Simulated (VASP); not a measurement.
Crystal: Tb2PbF.

```
CELL_PARAMETERS angstrom
3.78696 0.00000 0.00000
0.00000 3.78696 0.00000
0.00000 0.00000 7.08418
ATOMIC_POSITIONS crystal
Tb 0.50000 0.50000 0.00000
Tb 0.00000 0.00000 0.00000
Pb 0.50000 0.50000 0.50000
F 0.00000 0.00000 0.50000
```

The cell was generated, and may not be a known phase.

| Item | Value |
| --- | --- |
| Program | VASP 6.6.1 |
| Task | relaxation of cell and atoms |
| Functional | PBE |
| Potentials or basis | VASP PAW PBE potentials, release 64 (Tb_3, Pb_d, F), 4f in core |
| Cutoff | 600 eV |
| k mesh | 4 × 4 × 4 |
| Occupations | gaussian, width 0.1 eV |
| Spin | no spin polarisation |

At the start: pressure 8.2 GPa; volume 25.40 Å³/atom.

Task: How do energy, volume and symmetry change on relaxing?

Result: Over 9 steps the energy falls by 463.7 meV/atom and the volume is 29.34 Å³/atom (+15.5 %); space group P4/mmm (No. 123, to 0.1 Å) before and after.

The path:
| step | energy change (eV) | largest force (eV/Å) | pressure (GPa) | volume (Å³) |
| --- | --- | --- | --- | --- |
| 1 | 0.0000 | 0.0000 | 8.23 | 101.59 |
| 2 | -1.4644 | 0.0000 | -1.19 | 120.72 |
| 3 | -1.5674 | 0.0000 | -2.27 | 125.33 |
| 4 | -1.5904 | 0.0000 | -3.94 | 134.42 |
| 5 | -1.6068 | 0.0000 | -3.07 | 129.30 |
| 6 | -1.8479 | 0.0000 | -0.79 | 119.73 |
| 7 | -1.8518 | 0.0000 | -0.42 | 118.65 |
| 8 | -1.8519 | 0.0000 | -0.34 | 118.44 |
| 9 | -1.8549 | 0.0000 | -0.12 | 117.36 |

Final structure:
```
CELL_PARAMETERS angstrom
4.45036 0.00000 0.00000
0.00000 4.45036 0.00000
0.00000 0.00000 5.92565
ATOMIC_POSITIONS crystal
Tb 0.50000 0.50000 0.00000
Tb 0.00000 0.00000 0.00000
Pb 0.50000 0.50000 0.50000
F 0.00000 0.00000 0.50000
```

Caveat: the k points lie up to 0.35 Å⁻¹ apart in the final cell, too coarse for converged energies and pressures of a metal; the volume moved by over 15 % at a fixed basis, so the end points are rough; the run has no spin polarisation.

Timing: the PBE cell relaxation behind this (4 atoms in its input) took 2.7 min (wall time) on one MPI rank of Intel Xeon 6975P-C (Granite Rapids). Launch command: `mpirun -np 1 vasp_std > vasp.out`. The host was shared with other jobs.
